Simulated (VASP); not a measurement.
# Mo (Im-3m) in VASP: settings compared

The runs below take Mo through relaxation of cell and atoms, with PBE, PBE+D4.

All numbers are computed with VASP 6.6.1; they aren't measurements. Logs are shortened: lines on timing, memory, paths and dates and some standing lists are left out, and cuts for length are marked.

## Step 1: The cell of the first run

The structure is cubic, space group Im-3m (No. 229). The conventional cell has a = 3.147 Å, b = 3.147 Å, c = 3.147 Å, α = 90.00°, β = 90.00°, γ = 90.00°. Mo (site symmetry m-3m) has 14 Mo at 2.73 to 3.15 Å within 3.6 Å.

## Step 2: Relaxation of cell and atoms, PBE

The input, INCAR:

```
SYSTEM = Mo
  PREC = Accurate
  ENCUT = 500
  EDIFF = 1E-7
  ISMEAR = 1
  SIGMA = 0.1
  LREAL = .False.
  LASPH = .True.
  NELM = 120
  ALGO = Normal
  ISIF = 3
  LWAVE = .False.
  LCHARG = .False.
  GGA = PE
  IBRION = 2
  NSW = 80
  EDIFFG = -0.01
  GGA_COMPAT = .False.
  NELMIN = 4
```

The input, KPOINTS:

```
regular mesh
0
Gamma
  15 15 15
  0 0 0
```

The input, POSCAR:

```
Mo
1.0
   -1.5734150000      1.5734150000      1.5734150000
    1.5734150000     -1.5734150000      1.5734150000
    1.5734150000      1.5734150000     -1.5734150000
Mo
1
Direct
    0.0000000000      0.0000000000      0.0000000000
```

Potentials or basis: VASP PAW PBE potentials, release 64 (Mo_sv).

Command:

```console
cat potpaw_PBE.64/Mo_sv/POTCAR > POTCAR
mpirun -np 1 vasp_std > vasp.out
```

OUTCAR:

```text
SYSTEM = Mo
   PREC = Accurate
   ENCUT = 500
   EDIFF = 1E-7
   ISMEAR = 1
   LREAL = .False.
   LASPH = .True.
   NELM = 120
   ISIF = 3
   GGA = PE
   IBRION = 2
   NSW = 80
   EDIFFG = -0.01
   NELMIN = 4

 ion  position               nearest neighbor table
   1  0.000  0.000  0.000-

  LATTYP: Found a body centered cubic cell.
 ALAT       =     3.1468300000

  Lattice vectors:

 A1 = (  -1.5734150000,   1.5734150000,   1.5734150000)
 A2 = (   1.5734150000,  -1.5734150000,   1.5734150000)
 A3 = (   1.5734150000,   1.5734150000,  -1.5734150000)

Analysis of symmetry for initial positions (statically):
=====================================================================
 Subroutine PRICEL returns:
 Original cell was already a primitive cell.

 Routine SETGRP: Setting up the symmetry group for a
 body centered cubic supercell.

 Subroutine GETGRP returns: Found 48 space group operations
 (whereof 48 operations were pure point group operations)
 out of a pool of 48 trial point group operations.

The static configuration has the point symmetry O_h .

Analysis of symmetry for dynamics (positions and initial velocities):
=====================================================================
 Subroutine PRICEL returns:
 Original cell was already a primitive cell.

 Routine SETGRP: Setting up the symmetry group for a
 body centered cubic supercell.

 Subroutine GETGRP returns: Found 48 space group operations
 (whereof 48 operations were pure point group operations)
 out of a pool of 48 trial point group operations.

The dynamic configuration has the point symmetry O_h .

 Subroutine INISYM returns: Found 48 space group operations
 (whereof 48 operations are pure point group operations),
 and found     1 'primitive' translations

----------------------------------------------------------------------------------------

                                     Primitive cell

  volume of cell :      15.5808

  direct lattice vectors                    reciprocal lattice vectors
    -1.573415000  1.573415000  1.573415000     0.000000000  0.317780115  0.317780115
     1.573415000 -1.573415000  1.573415000     0.317780115  0.000000000  0.317780115
     1.573415000  1.573415000 -1.573415000     0.317780115  0.317780115  0.000000000

  length of vectors
     2.725234721  2.725234721  2.725234721     0.449408949  0.449408949  0.449408949

  position of ions in fractional coordinates (direct lattice)
     0.000000000  0.000000000  0.000000000

  ion indices of the primitive-cell ions
   primitive index   ion index
                 1           1

----------------------------------------------------------------------------------------

 KPOINTS: regular mesh

Automatic generation of k-mesh.
 Grid dimensions read from file:
 generate k-points for:   15   15   15

 Generating k-lattice:

  Cartesian coordinates                     Fractional coordinates (reciprocal lattice)
     0.000000000  0.021185341  0.021185341     0.066666667  0.000000000  0.000000000
     0.021185341  0.000000000  0.021185341     0.000000000  0.066666667  0.000000000
     0.021185341  0.021185341  0.000000000     0.000000000  0.000000000  0.066666667

  Length of vectors
     0.029960597  0.029960597  0.029960597

  Shift w.r.t. Gamma in fractional coordinates (k-lattice)
     0.000000000  0.000000000  0.000000000

 Subroutine IBZKPT returns following result:
 ===========================================

 Found    120 irreducible k-points:

 Following reciprocal coordinates:
            Coordinates               Weight
  0.000000  0.000000  0.000000      1.000000
  0.066667  0.000000  0.000000     12.000000
  0.133333  0.000000  0.000000     12.000000
  0.200000  0.000000  0.000000     12.000000
  0.266667  0.000000  0.000000     12.000000
  0.333333  0.000000  0.000000     12.000000
[... 16 lines left out ...]
  0.333333  0.200000  0.000000     48.000000
  0.400000  0.200000  0.000000     24.000000
 [... further k-points ...]
   k-points           NKPTS =    120   k-points in BZ     NKDIM =    120   number of bands    NBANDS=     11
   number of dos      NEDOS =    301   number of ions     NIONS =      1
   total plane-waves  NPLWV =   8000
   dimension x,y,z NGX =    20 NGY =   20 NGZ =   20
   dimension x,y,z NGXF=    40 NGYF=   40 NGZF=   40
   ions per type =               1
   NGX,Y,Z   is equivalent  to a cutoff of  12.20, 12.20, 12.20 a.u.
   NGXF,Y,Z  is equivalent  to a cutoff of  24.40, 24.40, 24.40 a.u.
 SYSTEM =  Mo
   PREC   = accura    normal or accurate (medium, high low for compatibility)
   ISTART =      0    job   : 0-new  1-cont  2-samecut
   ICHARG =      2    charge: 1-file 2-atom 10-const
   ISPIN  =      1    spin polarized calculation?
   LNONCOLLINEAR =      F non collinear calculations
   LSORBIT =      F    spin-orbit coupling
   LASPH  =      T    aspherical Exc in radial PAW
   ENCUT  =  500.0 eV  36.75 Ry    6.06 a.u.   4.97  4.97  4.97*2*pi/ulx,y,z
   NELM   =    120;   NELMIN=  4; NELMDL= -5     # of ELM steps
   EDIFF  = 0.1E-06   stopping-criterion for ELM
   LREAL  =      F    real-space projection
   EDIFFG = -.1E-01   stopping-criterion for IOM
   NSW    =     80    number of steps for IOM
   IBRION =      2    ionic relax: 0-MD 1-quasi-New 2-CG
   NFREE  =      1    steps in history (QN), initial steepest desc. (CG)
   ISIF   =      3    stress and relaxation
   ISYM   =      2    0-nonsym 1-usesym 2-fastsym
   POTIM  = 0.5000    time-step for ionic-motion
   TEBEG  =    0.0;   TEEND  =   0.0 temperature during run
   PSTRESS=    0.0 pullay stress
   NELECT =      14.0000    total number of electrons
   NUPDOWN=      -1.0000    fix difference up-down
   EMIN   =  10.00;   EMAX   =-10.00  energy-range for DOS
   EFERMI =   0.00;   METHOD = LEGACY
   ISMEAR =     1;   SIGMA  =   0.10  broadening in eV -4-tet -1-fermi 0-gaus
   EFERMI_NEDOS =   21; number of points for ismear=-14 and -15
   IALGO  =     38    algorithm
   IMIX   =      4    mixing-type and parameters
     AMIX     =   0.40;   BMIX     =  1.00
     AMIX_MAG =   1.60;   BMIX_MAG =  1.00
  volume/ion in A,a.u.               =      15.58       105.14
  Fermi-wavevector in a.u.,A,eV,Ry     =   1.579747  2.985289 33.954710  2.495601
  Thomas-Fermi vector in A             =   2.680079
   LORBIT       =      0    0 simple, 1 ext, 2 COOP (PROOUT), +10 PAW based schemes
   GGA     = PE    functional components
   LHFCALC =     F    Hartree Fock is set to
   AEXX    =    0.0000 exact exchange contribution
   IVDW    =     0    specifies the selected vdW correction
   LEPSILON=     F    determine dielectric tensor
   LRPA    =     F    only Hartree local field effects (RPA)
 conjugate gradient relaxation of ions
 non-spin polarized calculation
 Methfessel and Paxton  Order N= 1 SIGMA  =   0.10
  energy-cutoff  :      500.00
  volume of cell :       15.58
 maximum number of plane-waves:       409
   NGX =  9   NGY =  9   NGZ =  9

--------------------------------------- Ionic step        1  -------------------------------------------

 number of electron      14.0000001 magnetization

 Free energy of the ion-electron system (eV)
  ---------------------------------------------------
  ext. energy  EPLUGINS =         0.00000000
  ---------------------------------------------------
  free energy    TOTEN  =       -10.92913586 eV

  energy without entropy =      -10.92858456  energy(sigma->0) =      -10.92895209

------------------------ aborting loop because EDIFF is reached ----------------------------------------

  FORCE on cell =-STRESS in cart. coord.  units (eV):
  Direction    XX          YY          ZZ          XY          YZ          ZX
  --------------------------------------------------------------------------------------
  -------------------------------------------------------------------------------------
  Total        0.4300531      0.4300531      0.4300531      0.0000000      0.0000000     -0.0000000
  in kB       44.2224467     44.2224467     44.2224467      0.0000000      0.0000000     -0.0000000
  external PRESSURE =      44.2224467 kB  Pullay stress =       0.0000000 kB
[... 55 lines left out ...]
  energy  without entropy=      -10.9062289754  energy(sigma->0) =      -10.90662375

--------------------------------------- Ionic step        3  -------------------------------------------

 number of electron      14.0000004 magnetization

 Free energy of the ion-electron system (eV)
  ---------------------------------------------------
  ext. energy  EPLUGINS =         0.00000000
  ---------------------------------------------------
  free energy    TOTEN  =       -10.93261004 eV

  energy without entropy =      -10.93211855  energy(sigma->0) =      -10.93244621

 E-fermi :  12.3162     XC(G=0): -13.3171

 val. band max:       12.2986506229   @ k =  -0.1333   0.1333   0.1333
 cond. band min:      12.3368336229   @ k =   0.0667   0.0667   0.0667
 fundamental gap:      0.0381829999
 Fermi energy:        12.3161707296

 k-point     1 :       0.0000    0.0000    0.0000
  band No.  band energies     occupation
      1     -48.9091      2.00000
      2     -22.2049      2.00000
      3     -22.2049      2.00000
      4     -22.2049      2.00000
      5       5.1887      2.00000
      6      11.0367      2.00000
      7      11.0367      2.00000
      8      11.0367      2.00000
      9      14.0131     -0.00000
     10      14.0131     -0.00000
     11      27.1921      0.00000
[... 309 lines left out ...]
 k-point    24 :       0.4000    0.2000    0.0000
  band No.  band energies     occupation
      1     -48.6388      2.00000
      2     -23.3855      2.00000
      3     -22.8282      2.00000
      4     -22.3425      2.00000
      5       8.1186      2.00000
      6       9.3523      2.00000
      7      11.4136      2.00000
      8      13.9098     -0.00000
      9      15.0490      0.00000
     10      19.7317      0.00000
     11      22.9039      0.00000

 [... further k-points ...]

------------------------ aborting loop because EDIFF is reached ----------------------------------------

  FORCE on cell =-STRESS in cart. coord.  units (eV):
  Direction    XX          YY          ZZ          XY          YZ          ZX
  --------------------------------------------------------------------------------------
  -------------------------------------------------------------------------------------
  Total       -0.0066816     -0.0066816     -0.0066816     -0.0000000      0.0000000     -0.0000000
  in kB       -0.6757833     -0.6757833     -0.6757833     -0.0000000      0.0000000     -0.0000000
  external PRESSURE =      -0.6757833 kB  Pullay stress =       0.0000000 kB
[... 16 lines left out ...]
  FREE ENERGIE OF THE ION-ELECTRON SYSTEM (eV)
  ---------------------------------------------------
  free  energy   TOTEN  =       -10.9326100352 eV

  energy  without entropy=      -10.9321185474  energy(sigma->0) =      -10.93244621

 reached required accuracy - stopping structural energy minimisation
```

Run time: 25 s. Hardware: 1 thread of Intel Xeon 8259CL, shared host; peak memory 0.14 GiB.

What came out:

| Property | Result |
| --- | --- |
| Free energy | -10.9326 eV |
| Relaxed volume | 15.84 Å³/atom |
| Relaxed cell | a = 2.740 Å, b = 2.740 Å, c = 2.740 Å, α = 109.47°, β = 109.47°, γ = 109.47° |
| Space group after relaxing (to 0.1 Å) | Im-3m (No. 229) |
| Energy gained by relaxing | 3.5 meV/atom |
| Ionic steps | 3 |
| Pressure after relaxing | -0.1 GPa |
| Band gap on the k mesh | zero (bands 7 and 8 overlap by 4.96 eV) |

Step by step:
```csv
step,energy change (eV),largest force (eV/Å),pressure (GPa),volume (Å³)
1,0.0000,0.0000,4.42,15.58
2,0.0223,0.0000,-10.82,16.57
3,-0.0035,0.0000,-0.07,15.84
```

Final structure:
```
CELL_PARAMETERS angstrom
-1.58213 1.58213 1.58213
1.58213 -1.58213 1.58213
1.58213 1.58213 -1.58213
ATOMIC_POSITIONS crystal
Mo 0.00000 0.00000 0.00000
```

PBE usually gives volumes a little too large and moduli too small. Zero-point motion and thermal expansion aren't in these numbers.

[end of part 1 of 2]

The gap in the log of VASP goes by the Fermi energy; the results here count the filled bands.